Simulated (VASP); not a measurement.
A run of VASP 6.6.1 is set up as follows.

File INCAR:

```
PREC     = Accurate       # precision mode
ENCUT    = 520            # plane-wave cutoff, eV
EDIFF    = 1E-6           # SCF threshold, eV
ISMEAR   = -1             # smearing method
SIGMA    = 0.19           # smearing width, eV
LREAL    = False          # projectors in reciprocal space
LASPH    = True           # aspherical terms in the spheres
NELM     = 60             # most SCF steps
ALGO     = Normal         # electronic algorithm
ISIF     = 2              # what is computed and relaxed
LWAVE    = False          # write WAVECAR
LCHARG   = False          # write CHGCAR
GGA      = PE             # functional
NBANDS   = 28             # bands
```

Contents of KPOINTS:

```
regular mesh
0
Gamma
  4 4 4
```

POSCAR

```
GePbSe2
1.0
    2.0796469279      1.2006847137      6.8689716582
   -2.0796469279      1.2006847137      6.8689716582
    0.0000000000     -2.4013694273      6.8689716582
Ge Pb Se
1 1 2
Direct
    1.0786051900     -0.0329301235     -0.0593023841
    0.4897296706      0.5479188750      0.4786038890
    0.2077469297      0.2183285336      0.3421415657
    0.7469065075      0.6862303426      0.7685371053
```

Potentials or basis: VASP PAW PBE potentials, release 64 (Ge_d, Pb_d, Se).

Run with:

```console
$ cat potpaw_PBE.64/Ge_d/POTCAR potpaw_PBE.64/Pb_d/POTCAR potpaw_PBE.64/Se/POTCAR > POTCAR
$ mpirun -np 1 vasp_std > vasp.out
```

Task: Estimate the pressure.

Result: 4.1 GPa.

Task: Estimate the largest force.

Result: 1.467 eV/Å.

Task: What does it give for the band gap on the k mesh?

Result: 0.48 eV, direct.

Stress tensor (GPa, compression positive):
```
 3.15 -0.43 -0.68
-0.43  4.97 -0.68
-0.68 -0.68  4.17
```

Caveat: the k points lie up to 0.44 Å⁻¹ apart; spin-orbit coupling is left out, which moves the levels of the heavy elements; forces of over 1 eV/Å act on the atoms, so gaps and moduli don't describe the material at rest. A k mesh can miss the band edges.

The PBE single point behind this (4 atoms in its input) needed 3.6 min on one MPI rank of Intel Xeon Platinum 8488C (Sapphire Rapids). The host was shared, so the time is rough.
